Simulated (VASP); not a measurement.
# AlCo (NiAs type) (P6_3/mmc) in VASP: further runs

AlCo (NiAs type) is run at these levels: PBE; tasks: single point, relaxation of cell and atoms.

Everything below comes from runs of VASP 6.6.1. Logs are shortened: lines on timing, memory, paths and dates and some standing lists are left out, and cuts for length are marked.

## 1. The cell of the first run

It takes space group P6_3/mmc (No. 194, hexagonal). Conventional cell: a = 2.526 Å, b = 2.526 Å, c = 7.220 Å, α = 90.00°, β = 90.00°, γ = 120.00°. Co (site symmetry -3m) has 6 Al at 2.32 Å and 6 Co at 2.53 Å within 3.1 Å. Al (site symmetry -6m2) has 6 Co at 2.32 Å and 6 Al at 2.53 Å within 3.1 Å.

## 2. Single point, PBE

File INCAR:

```
SYSTEM = AlCo
ALGO = Normal
EDIFF = 1E-6
ENCUT = 690
GGA = PE
GGA_COMPAT = .FALSE.
ISIF = 2
ISMEAR = -1
LASPH = .TRUE.
LCHARG = .FALSE.
LREAL = .FALSE.
LWAVE = .FALSE.
NBANDS = 28
NELM = 120
PREC = Accurate
SIGMA = 0.08
```

File KPOINTS:

```
k-points
0
G
  11 11 7
  0 0 0
```

File POSCAR:

```
AlCo
1.0
    2.5255159869      0.0000000000      0.0000000000
   -1.2627579935      2.1871610023      0.0000000000
    0.0000000000      0.0000000000      7.2201375898
Co Al
2 2
Direct
    0.0000000000      0.0000000000      0.0000000000
    0.0000000000      0.0000000000      0.5000000000
    0.3333333333      0.6666666667      0.2500000000
    0.6666666667      0.3333333333      0.7500000000
```

Potentials or basis: VASP PAW PBE potentials, release 64 (Co_sv, Al).

The run is started by

```
cat potpaw_PBE.64/Co_sv/POTCAR potpaw_PBE.64/Al/POTCAR > POTCAR
mpirun -np 1 vasp_std > vasp.out
```

OUTCAR:

```text
SYSTEM = AlCo
   EDIFF = 1E-6
   ENCUT = 690
   GGA = PE
   ISIF = 2
   ISMEAR = -1
   LASPH = .TRUE.
   LREAL = .FALSE.
   NELM = 120
   PREC = Accurate

 ion  position               nearest neighbor table
   1  0.000  0.000  0.000-   3 2.32   4 2.32   4 2.32   3 2.32   4 2.32   3 2.32
   2  0.000  0.000  0.500-   3 2.32   4 2.32   4 2.32   3 2.32   4 2.32   3 2.32
   3  0.333  0.667  0.250-   1 2.32   2 2.32   1 2.32   2 2.32   1 2.32   2 2.32
   4  0.667  0.333  0.750-   1 2.32   2 2.32   1 2.32   2 2.32   1 2.32   2 2.32

  LATTYP: Found a hexagonal cell.
 ALAT       =     2.5255159869
 C/A-ratio  =     2.8588762167

  Lattice vectors:

 A1 = (   2.5255159869,   0.0000000000,   0.0000000000)
 A2 = (  -1.2627579935,   2.1871610023,   0.0000000000)
 A3 = (   0.0000000000,   0.0000000000,   7.2201375898)

Analysis of symmetry for initial positions (statically):
=====================================================================
 Subroutine PRICEL returns:
 Original cell was already a primitive cell.

 Routine SETGRP: Setting up the symmetry group for a
 hexagonal supercell.

 Subroutine GETGRP returns: Found 24 space group operations
 (whereof 12 operations were pure point group operations)
 out of a pool of 24 trial point group operations.

The static configuration has the point symmetry D_3d.
 The point group associated with its full space group is D_6h.

Analysis of symmetry for dynamics (positions and initial velocities):
=====================================================================
 Subroutine PRICEL returns:
 Original cell was already a primitive cell.

 Routine SETGRP: Setting up the symmetry group for a
 hexagonal supercell.

 Subroutine GETGRP returns: Found 24 space group operations
 (whereof 12 operations were pure point group operations)
 out of a pool of 24 trial point group operations.

The dynamic configuration has the point symmetry D_3d.
 The point group associated with its full space group is D_6h.

 Subroutine INISYM returns: Found 24 space group operations
 (whereof 12 operations are pure point group operations),
 and found     1 'primitive' translations

----------------------------------------------------------------------------------------

                                     Primitive cell

  volume of cell :      39.8819

  direct lattice vectors                    reciprocal lattice vectors
     2.525515987  0.000000000  0.000000000     0.395958689  0.228606856  0.000000000
    -1.262757993  2.187161002  0.000000000     0.000000000  0.457213712  0.000000000
[... 90 lines left out ...]
   LREAL  =      F    real-space projection
   EDIFFG = 0.1E-04   stopping-criterion for IOM
   NSW    =      0    number of steps for IOM
   IBRION =     -1    ionic relax: 0-MD 1-quasi-New 2-CG
   NFREE  =      0    steps in history (QN), initial steepest desc. (CG)
   ISIF   =      2    stress and relaxation
   ISYM   =      2    0-nonsym 1-usesym 2-fastsym
   POTIM  = 0.5000    time-step for ionic-motion
   TEBEG  =    0.0;   TEEND  =   0.0 temperature during run
   PSTRESS=    0.0 pullay stress
   NELECT =      40.0000    total number of electrons
   NUPDOWN=      -1.0000    fix difference up-down
   EMIN   =  10.00;   EMAX   =-10.00  energy-range for DOS
   EFERMI =   0.00;   METHOD = LEGACY
   ISMEAR =    -1;   SIGMA  =   0.08  broadening in eV -4-tet -1-fermi 0-gaus
   EFERMI_NEDOS =   21; number of points for ismear=-14 and -15
   IALGO  =     38    algorithm
   IMIX   =      4    mixing-type and parameters
     AMIX     =   0.40;   BMIX     =  1.00
     AMIX_MAG =   1.60;   BMIX_MAG =  1.00
  volume/ion in A,a.u.               =       9.97        67.28
  Fermi-wavevector in a.u.,A,eV,Ry     =   1.638712  3.096717 36.536786  2.685378
  Thomas-Fermi vector in A             =   2.729639
   LORBIT       =      0    0 simple, 1 ext, 2 COOP (PROOUT), +10 PAW based schemes
   GGA     = PE    functional components
   LHFCALC =     F    Hartree Fock is set to
   AEXX    =    0.0000 exact exchange contribution
   IVDW    =     0    specifies the selected vdW correction
   LEPSILON=     F    determine dielectric tensor
   LRPA    =     F    only Hartree local field effects (RPA)
 non-spin polarized calculation
  energy-cutoff  :      690.00
  volume of cell :       39.88
 maximum number of plane-waves:      1675
 NGX is ok and might be reduce to    24
   NGX = 11   NGY = 11   NGZ = 31

 number of electron      39.9999980 magnetization

 Free energy of the ion-electron system (eV)
  ---------------------------------------------------
  ext. energy  EPLUGINS =         0.00000000
  ---------------------------------------------------
  free energy    TOTEN  =       -21.85880553 eV

  energy without entropy =      -21.79917892  energy(sigma->0) =      -21.82899222

 E-fermi :  13.5304     XC(G=0): -13.2763

 val. band max:       13.5251715749   @ k =   0.3636   0.0909   0.4286
 cond. band min:      13.5717134642   @ k =   0.2727   0.1818   0.4286
 fundamental gap:      0.0465418893
 Fermi energy:        13.5304040474

 k-point     1 :       0.0000    0.0000    0.0000
  band No.  band energies     occupation
      1     -81.3521      2.00000
      2     -81.3519      2.00000
      3     -44.5885      2.00000
      4     -44.5842      2.00000
      5     -44.5823      2.00000
      6     -44.5823      2.00000
[... 733 lines left out ...]
     27      25.0224      0.00000
     28      26.0002      0.00000

 [... further k-points ...]

------------------------ aborting loop because EDIFF is reached ----------------------------------------

  FORCE on cell =-STRESS in cart. coord.  units (eV):
  Direction    XX          YY          ZZ          XY          YZ          ZX
  --------------------------------------------------------------------------------------
  -------------------------------------------------------------------------------------
  Total       12.2374843     12.2374843     12.2362263     -0.0000000     -0.0000000      0.0000000
  in kB      491.6164225    491.6164225    491.5658824     -0.0000000     -0.0000000      0.0000000
  external PRESSURE =     491.5995758 kB  Pullay stress =       0.0000000 kB

 VOLUME and BASIS-vectors are now :
 -----------------------------------------------------------------------------
  energy-cutoff  :      690.00
  volume of cell :       39.88
      direct lattice vectors                 reciprocal lattice vectors
     2.525515987  0.000000000  0.000000000     0.395958689  0.228606856  0.000000000
    -1.262757993  2.187161002  0.000000000     0.000000000  0.457213712  0.000000000
     0.000000000  0.000000000  7.220137590     0.000000000  0.000000000  0.138501516

 POSITION                                       TOTAL-FORCE (eV/Angst)
 -----------------------------------------------------------------------------------
      0.00000      0.00000      0.00000        -0.000000      0.000000      0.000000
      0.00000      0.00000      3.61007        -0.000000      0.000000      0.000000
     -0.00000      1.45811      1.80503         0.000000      0.000000      0.000000
      1.26276      0.72905      5.41510        -0.000000     -0.000000     -0.000000
 -----------------------------------------------------------------------------------
    total drift:                               -0.000000      0.000000      0.000000

  FREE ENERGIE OF THE ION-ELECTRON SYSTEM (eV)
  ---------------------------------------------------
  free  energy   TOTEN  =       -21.8588055257 eV

  energy  without entropy=      -21.7991789171  energy(sigma->0) =      -21.82899222
```

OSZICAR:

```text
N       E                     dE             d eps       ncg     rms          rms(c)
DAV:   1     0.719411067369E+03    0.71941E+03   -0.25222E+04  4740   0.399E+03
DAV:   2     0.334319064824E+02   -0.68598E+03   -0.66454E+03  5356   0.109E+03
DAV:   3    -0.247563182496E+02   -0.58188E+02   -0.56889E+02  5504   0.271E+02
DAV:   4    -0.259883028486E+02   -0.12320E+01   -0.12272E+01  5240   0.387E+01
DAV:   5    -0.260695773990E+02   -0.81275E-01   -0.81267E-01  5640   0.133E+01    0.238E+01
DAV:   6    -0.310433746605E+02   -0.49738E+01   -0.70983E+01  5232   0.183E+02    0.385E+01
DAV:   7    -0.218427422317E+02    0.92006E+01   -0.37073E+01  4604   0.111E+02    0.374E+00
DAV:   8    -0.219007613382E+02   -0.58019E-01   -0.13795E+00  5468   0.117E+01    0.242E+00
DAV:   9    -0.218619060001E+02    0.38855E-01   -0.11996E-01  4948   0.551E+00    0.118E+00
DAV:  10    -0.218588960038E+02    0.30100E-02   -0.18585E-02  5704   0.289E+00    0.391E-01
DAV:  11    -0.218589375035E+02   -0.41500E-04   -0.77436E-04  5696   0.353E-01    0.233E-01
DAV:  12    -0.218588095485E+02    0.12796E-03   -0.26922E-04  5208   0.319E-01    0.613E-02
DAV:  13    -0.218588054990E+02    0.40495E-05   -0.37553E-05  5488   0.109E-01    0.168E-02
DAV:  14    -0.218588055257E+02   -0.26635E-07   -0.12627E-06  2732   0.181E-02
   1 F= -.21858806E+02 E0= -.21828992E+02  d E =-.596266E-01
```

stdout:

```text
POSCAR found type information on POSCAR CoAl
 POSCAR found :  2 types and       4 ions
 scaLAPACK will be used
 LDA part: xc-table for (Slater+PW92), standard interpolation
 POSCAR, INCAR and KPOINTS ok, starting setup
 FFT: planning ... GRIDC
 FFT: planning ... GRID_SOFT
 FFT: planning ... GRID
 WAVECAR not read
 entering main loop
```

Run time: 40 s. Hardware: 1 thread of Intel Xeon 6975P-C (Granite Rapids), shared host; peak memory 0.24 GiB.

Results:

```yaml
Free_energy: -21.8588 eV
Pressure: 49.2 GPa
Band_gap_on_the_k_mesh: zero (bands 20 and 21 overlap by 1.87 eV)
```

Levels at points of the mesh, in eV from the Fermi level:
```
           k point  band 18  band 19  band 20  band 21  band 22  band 23  band 24  band 25
(0.00, 0.00, 0.00)    -1.69    -0.79    -0.79    -0.67    -0.67     4.32    10.64    14.81
```

Caveat: the cell stands under pressure; the run has no spin polarisation.

## 3. Relaxation of cell and atoms, PBE, target pressure 50 GPa, at which the enthalpy is minimised

This run uses another cell than the first one, of 10.72 Å³/atom.

File INCAR:

```
SYSTEM = AlCo
  PREC = Accurate
  ENCUT = 600
  EDIFF = 1E-6
  ISMEAR = -1
  SIGMA = 0.08
  LREAL = .FALSE.
  LASPH = .TRUE.
  NELM = 100
  ALGO = Normal
  ISIF = 3
  LWAVE = .FALSE.
  LCHARG = .FALSE.
  GGA = PE
  IBRION = 2
  NSW = 60
  EDIFFG = -0.005
  PSTRESS = 500.0
```

File KPOINTS:

```
Automatic mesh
0
G
  11 11 7
  0 0 0
```

File POSCAR:

```
AlCo
1.0
    3.1724838180      0.0000000000      0.0000000000
   -1.5862419090      2.7474515795      0.0000000000
    0.0000000000      0.0000000000      4.9173499179
Co Al
2 2
Direct
    0.0000000000      0.0000000000      0.0000000000
    0.0000000000      0.0000000000      0.5000000000
    0.3333333333      0.6666666667      0.2500000000
    0.6666666667      0.3333333333      0.7500000000
```

Potentials or basis: VASP PAW PBE potentials, release 64 (Co, Al).

The run is started by

```
cat potpaw_PBE.64/Co/POTCAR potpaw_PBE.64/Al/POTCAR > POTCAR
mpirun -np 1 vasp_std > vasp.out
```

It took 12 min on 1 thread of AMD EPYC 9R14 (Zen 4), shared host; peak memory 0.19 GiB.

The run converged. Its results:

```
Free energy                                                : -21.6940 eV
Relaxed volume                                             : 9.96 Å³/atom
Relaxed cell                                               : a = 2.527 Å, b = 2.527 Å, c = 7.208 Å, α = 90.00°, β = 90.00°, γ = 120.00°
Space group after relaxing (to 0.1 Å)                      : P6_3/mmc (No. 194)
Energy change on relaxing (the run minimises the enthalpy) : -429.4 meV/atom
Ionic steps                                                : 22
Pressure after relaxing                                    : 50.0 GPa
Band gap on the k mesh                                     : zero (bands 12 and 13 overlap by 1.88 eV)
```

Step by step:
| step | energy change (eV) | largest force (eV/Å) | pressure (GPa) | volume (Å³) |
| --- | --- | --- | --- | --- |
| 1 | 0.0000 | 0.0000 | 54.70 | 42.86 |
| 2 | -0.8106 | 0.0000 | 38.09 | 44.77 |
| 3 | -1.0084 | 0.0000 | 33.55 | 45.35 |
| 4 | -1.0292 | 0.0000 | 33.91 | 45.10 |
| 5 | -1.0382 | 0.0000 | 36.00 | 44.22 |
| 6 | -1.2649 | 0.0000 | 44.30 | 41.95 |
| 7 | 0.2163 | 0.0000 | 96.40 | 35.76 |
| 8 | -1.2271 | 0.0000 | 60.81 | 39.10 |
| 9 | -0.7930 | 0.0000 | 74.98 | 37.48 |
| 10 | -0.9063 | 0.0000 | 70.50 | 37.77 |
| 11 | -0.8888 | 0.0000 | 71.92 | 37.67 |
| 12 | -1.1222 | 0.0000 | 66.02 | 38.20 |
| 13 | -1.6798 | 0.0000 | 51.13 | 39.73 |
| 14 | -1.7114 | 0.0000 | 50.29 | 39.83 |
| 15 | -1.7250 | 0.0000 | 49.90 | 39.87 |
| 16 | -1.7237 | 0.0000 | 49.94 | 39.87 |
| 17 | -1.7196 | 0.0000 | 50.06 | 39.85 |
| 18 | -1.7112 | 0.0000 | 50.19 | 39.83 |
| 19 | -1.7153 | 0.0000 | 50.07 | 39.84 |
| 20 | -1.7150 | 0.0000 | 50.32 | 39.84 |
| 21 | -1.7237 | 0.0000 | 49.85 | 39.87 |
| 22 | -1.7177 | 0.0000 | 50.03 | 39.85 |

Final structure:
```
Co Al
1.0
     2.52660    0.00000    0.00000
    -1.26330    2.18810    0.00000
     0.00000    0.00000    7.20781
Co Al
2 2
Direct
  0.00000 0.00000 0.00000
  0.00000 0.00000 0.50000
  0.33333 0.66667 0.25000
  0.66667 0.33333 0.75000
```

Levels at points of the mesh, in eV from the Fermi level:
```tsv
k point	band 10	band 11	band 12	band 13	band 14	band 15	band 16
(0.00, 0.00, 0.00)	-1.62	-0.80	-0.80	-0.68	-0.68	4.37	10.73
```

Caveat: the cell is relaxed towards a set pressure, so the run minimises the enthalpy, not the energy; a cell axis changed by over 15 % at a fixed basis, so the end point is rough; the run has no spin polarisation. Spin polarisation is off, so any magnetic state and its effect on volume and gap are missing.

The gap in the log of VASP goes by the Fermi energy; the results here count the filled bands.